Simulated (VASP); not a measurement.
# AlInAsP (an interface model) in VASP: single point with PBE

Aim: the single point of AlInAsP (an interface model) with PBE.

Everything below comes from runs of VASP 6.6.1. Logs are shortened: lines on timing, memory, paths and dates and some standing lists are left out, and cuts for length are marked.

### 1 The cell of the first run

The cell holds layers of an interface, 16 atoms: a = 4.050 Å, b = 4.050 Å, c = 23.764 Å, α = 90.00°, β = 90.00°, γ = 90.00°.

### 2 Single point, PBE

INCAR

```
SYSTEM = AlInAsP
  ALGO = Normal
  EDIFF = 1E-6
  ENCUT = 400
  GGA = PE
  GGA_COMPAT = .FALSE.
  ISIF = 2
  ISMEAR = 0
  LASPH = .TRUE.
  LCHARG = .FALSE.
  LREAL = .FALSE.
  LWAVE = .FALSE.
  NBANDS = 66
  NELM = 120
  PREC = Accurate
  SIGMA = 0.03
```

KPOINTS

```
k-points
0
G
  6 6 1
  0 0 0
```

POSCAR

```
AlInAsP
1.0
    4.0501042810      0.0000000000      0.0000000000
    0.0000000000      4.0501042810      0.0000000000
    0.0000000000      0.0000000000     23.7639114233
Al As In P
4 4 4 4
Direct
    0.0000000000      0.0000000000     -0.0027104075
    0.5000000000      0.5000000000      0.1172444915
    0.0000000000      0.0000000000      0.2373840003
    0.5000000000      0.5000000000      0.3576248061
    0.0000000000      0.5000000000      0.0572709534
    0.5000000000      1.0000000000      0.1773409958
    0.0000000000      0.5000000000      0.2974884149
    0.5000000000      0.0000000000      0.4167111102
    0.0000000000      0.0000000000      0.4868419484
    0.5000000000      0.5000000000      0.6168969359
    0.0000000000      0.0000000000      0.7469281424
    0.5000000000      0.5000000000      0.8768842189
    0.0000000000      0.5000000000      0.5518307540
    0.5000000000      0.0000000000      0.6819371923
    0.0000000000      0.5000000000      0.8119639360
    0.5000000000      0.0000000000      0.9427217430
```

Potentials or basis: VASP PAW PBE potentials, release 64 (Al, As, In_d, P).

Launch:

```sh
$ cat potpaw_PBE.64/Al/POTCAR potpaw_PBE.64/As/POTCAR potpaw_PBE.64/In_d/POTCAR potpaw_PBE.64/P/POTCAR > POTCAR
$ mpirun -np 1 vasp_std > vasp.out
```

OUTCAR:

```text
SYSTEM = AlInAsP
   EDIFF = 1E-6
   ENCUT = 400
   GGA = PE
   ISIF = 2
   ISMEAR = 0
   LASPH = .TRUE.
   LREAL = .FALSE.
   NELM = 120
   PREC = Accurate

 ion  position               nearest neighbor table
   1  0.000  0.000  0.997-  16 2.40  16 2.40   5 2.48   5 2.48
   2  0.500  0.500  0.117-   5 2.48   5 2.48   6 2.48   6 2.48
   3  0.000  0.000  0.237-   6 2.48   6 2.48   7 2.48   7 2.48
   4  0.500  0.500  0.358-   8 2.46   8 2.46   7 2.48   7 2.48
   5  0.000  0.500  0.057-   2 2.48   2 2.48   1 2.48   1 2.48
   6  0.500  0.000  0.177-   3 2.48   3 2.48   2 2.48   2 2.48
[... 8 lines left out ...]
  15  0.000  0.500  0.812-  12 2.55  12 2.55  11 2.55  11 2.55
  16  0.500  0.000  0.943-   1 2.40   1 2.40  12 2.56  12 2.56

  LATTYP: Found a simple tetragonal cell.
 ALAT       =     4.0501042810
 C/A-ratio  =     5.8674813720

  Lattice vectors:

 A1 = (   4.0501042810,   0.0000000000,   0.0000000000)
 A2 = (   0.0000000000,   4.0501042810,   0.0000000000)
 A3 = (   0.0000000000,   0.0000000000,  23.7639114233)

Analysis of symmetry for initial positions (statically):
=====================================================================
 Subroutine PRICEL returns:
 Original cell was already a primitive cell.

 Routine SETGRP: Setting up the symmetry group for a
 simple tetragonal supercell.

 Subroutine GETGRP returns: Found  4 space group operations
 (whereof  4 operations were pure point group operations)
 out of a pool of 16 trial point group operations.

The static configuration has the point symmetry C_2v.

Analysis of symmetry for dynamics (positions and initial velocities):
=====================================================================
 Subroutine PRICEL returns:
 Original cell was already a primitive cell.

 Routine SETGRP: Setting up the symmetry group for a
 simple tetragonal supercell.

 Subroutine GETGRP returns: Found  4 space group operations
 (whereof  4 operations were pure point group operations)
 out of a pool of 16 trial point group operations.

The dynamic configuration has the point symmetry C_2v.

 Subroutine INISYM returns: Found  4 space group operations
 (whereof  4 operations are pure point group operations),
 and found     1 'primitive' translations

[... 110 lines left out ...]
   LASPH  =      T    aspherical Exc in radial PAW
   ENCUT  =  400.0 eV  29.40 Ry    5.42 a.u.   6.60  6.60 38.75*2*pi/ulx,y,z
   NELM   =    120;   NELMIN=  2; NELMDL= -5     # of ELM steps
   EDIFF  = 0.1E-05   stopping-criterion for ELM
   LREAL  =      F    real-space projection
[... 7 lines left out ...]
   TEBEG  =    0.0;   TEEND  =   0.0 temperature during run
   PSTRESS=    0.0 pullay stress
   NELECT =     104.0000    total number of electrons
   NUPDOWN=      -1.0000    fix difference up-down
   EMIN   =  10.00;   EMAX   =-10.00  energy-range for DOS
   EFERMI =   0.00;   METHOD = LEGACY
   ISMEAR =     0;   SIGMA  =   0.03  broadening in eV -4-tet -1-fermi 0-gaus
   EFERMI_NEDOS =   21; number of points for ismear=-14 and -15
   IALGO  =     38    algorithm
   IMIX   =      4    mixing-type and parameters
     AMIX     =   0.40;   BMIX     =  1.00
     AMIX_MAG =   1.60;   BMIX_MAG =  1.00
  volume/ion in A,a.u.               =      24.36       164.41
  Fermi-wavevector in a.u.,A,eV,Ry     =   1.053908  1.991596 15.112277  1.110721
  Thomas-Fermi vector in A             =   2.189047
   LORBIT       =      0    0 simple, 1 ext, 2 COOP (PROOUT), +10 PAW based schemes
   GGA     = PE    functional components
   LHFCALC =     F    Hartree Fock is set to
   AEXX    =    0.0000 exact exchange contribution
   IVDW    =     0    specifies the selected vdW correction
   LEPSILON=     F    determine dielectric tensor
   LRPA    =     F    only Hartree local field effects (RPA)
 non-spin polarized calculation
 Gauss-broadening in eV      SIGMA  =   0.03
  energy-cutoff  :      400.00
  volume of cell :      389.81
 maximum number of plane-waves:      7157
 NGX is ok and might be reduce to    28
   NGX = 13   NGY = 13   NGZ = 77

 number of electron     103.9999973 magnetization

 Free energy of the ion-electron system (eV)
  ---------------------------------------------------
  ext. energy  EPLUGINS =         0.00000000
  ---------------------------------------------------
  free energy    TOTEN  =       -71.05200041 eV

  energy without entropy =      -71.05200041  energy(sigma->0) =      -71.05200041

 E-fermi :   4.7644     XC(G=0):  -9.0972

 val. band max:        4.5961684036   @ k =   0.0000   0.0000   0.0000
 cond. band min:       5.5110592807   @ k =   0.0000   0.0000   0.0000
 fundamental gap:      0.9148908771
 Fermi energy:         4.7643816982

 k-point     1 :       0.0000    0.0000    0.0000
  band No.  band energies     occupation
      1      -9.8710      2.00000
      2      -9.8312      2.00000
      3      -9.7813      2.00000
      4      -9.7409      2.00000
      5      -9.6875      2.00000
      6      -9.6849      2.00000
[... 1061 lines left out ...]
     63       7.5344      0.00000
     64       7.5402      0.00000
 [bands above 64 left out]

------------------------ aborting loop because EDIFF is reached ----------------------------------------

  FORCE on cell =-STRESS in cart. coord.  units (eV):
  Direction    XX          YY          ZZ          XY          YZ          ZX
  --------------------------------------------------------------------------------------
  -------------------------------------------------------------------------------------
  Total        4.9376302      5.3233348      0.7356592      0.0000000      0.0000000      0.0000000
  in kB       20.2945212     21.8798344      3.0236877      0.0000000      0.0000000      0.0000000
  external PRESSURE =      15.0660144 kB  Pullay stress =       0.0000000 kB

 VOLUME and BASIS-vectors are now :
 -----------------------------------------------------------------------------
  energy-cutoff  :      400.00
  volume of cell :      389.81
      direct lattice vectors                 reciprocal lattice vectors
     4.050104281  0.000000000  0.000000000     0.246907223  0.000000000  0.000000000
     0.000000000  4.050104281  0.000000000     0.000000000  0.246907223  0.000000000
     0.000000000  0.000000000 23.763911423     0.000000000  0.000000000  0.042080615

 POSITION                                       TOTAL-FORCE (eV/Angst)
 -----------------------------------------------------------------------------------
      0.00000      0.00000     23.69950         0.000000      0.000000     -0.017081
      2.02505      2.02505      2.78619         0.000000      0.000000      0.001256
      0.00000      0.00000      5.64117         0.000000      0.000000      0.001612
      2.02505      2.02505      8.49856         0.000000      0.000000      0.001843
      0.00000      2.02505      1.36098         0.000000      0.000000     -0.001596
      2.02505      0.00000      4.21432         0.000000      0.000000     -0.001917
[... 8 lines left out ...]
      0.00000      2.02505     19.29544         0.000000      0.000000     -0.001920
      2.02505      0.00000     22.40276         0.000000      0.000000     -0.002926
 -----------------------------------------------------------------------------------
    total drift:                                0.000000     -0.000000     -0.000367

  FREE ENERGIE OF THE ION-ELECTRON SYSTEM (eV)
  ---------------------------------------------------
  free  energy   TOTEN  =       -71.0520004056 eV

  energy  without entropy=      -71.0520004056  energy(sigma->0) =      -71.05200041
```

OSZICAR:

```text
N       E                     dE             d eps       ncg     rms          rms(c)
DAV:   1     0.780589821692E+03    0.78059E+03   -0.36948E+04  2112   0.128E+03
DAV:   2     0.466565509008E+02   -0.73393E+03   -0.70379E+03  2160   0.336E+02
DAV:   3    -0.665372642165E+02   -0.11319E+03   -0.10905E+03  2574   0.152E+02
DAV:   4    -0.733189710437E+02   -0.67817E+01   -0.67321E+01  2592   0.369E+01
DAV:   5    -0.736378568554E+02   -0.31889E+00   -0.31859E+00  3184   0.797E+00    0.134E+01
DAV:   6    -0.712490014519E+02    0.23889E+01   -0.48895E+00  2946   0.158E+01    0.796E+00
DAV:   7    -0.710815194562E+02    0.16748E+00   -0.28723E+00  3272   0.586E+00    0.235E+00
DAV:   8    -0.710437724216E+02    0.37747E-01   -0.36389E-01  3010   0.368E+00    0.187E+00
DAV:   9    -0.710519476718E+02   -0.81753E-02   -0.35307E-02  2928   0.156E+00    0.479E-01
DAV:  10    -0.710513888791E+02    0.55879E-03   -0.15361E-02  3002   0.110E+00    0.166E-01
DAV:  11    -0.710516219669E+02   -0.23309E-03   -0.18492E-03  2648   0.234E-01    0.131E-01
DAV:  12    -0.710519410676E+02   -0.31910E-03   -0.69675E-04  2782   0.897E-02    0.123E-01
DAV:  13    -0.710519922488E+02   -0.51181E-04   -0.13696E-04  2552   0.474E-02    0.157E-02
DAV:  14    -0.710519970010E+02   -0.47522E-05   -0.27072E-05  2438   0.148E-02    0.210E-02
DAV:  15    -0.710520000665E+02   -0.30655E-05   -0.11641E-05  2152   0.120E-02    0.592E-03
DAV:  16    -0.710520004056E+02   -0.33916E-06   -0.67201E-07  1528   0.497E-03
   1 F= -.71052000E+02 E0= -.71052000E+02  d E =-.104271E-16
```

Run time: 3 min. Hardware: 1 thread of AMD EPYC 9R45 (Zen 5), shared host; peak memory 0.46 GiB.

What came out:

```yaml
Free_energy: -71.0520 eV
Pressure: 1.5 GPa
Largest_force: 0.020 eV/Å
Band_gap_on_the_k_mesh: 0.91 eV
```

Forces on the atoms (eV/Å):
```
Al   0.000  0.000 -0.017
Al   0.000  0.000  0.001
Al   0.000  0.000  0.002
Al   0.000  0.000  0.002
As   0.000  0.000 -0.002
As   0.000  0.000 -0.002
As   0.000  0.000 -0.004
As   0.000  0.000  0.000
In   0.000  0.000  0.020
In   0.000  0.000  0.002
In   0.000  0.000  0.003
In   0.000  0.000  0.002
P    0.000  0.000  0.000
P    0.000  0.000 -0.002
P    0.000  0.000 -0.002
P    0.000  0.000 -0.003
```

Caveat: spin-orbit coupling is left out, which moves the levels of the heavy elements.
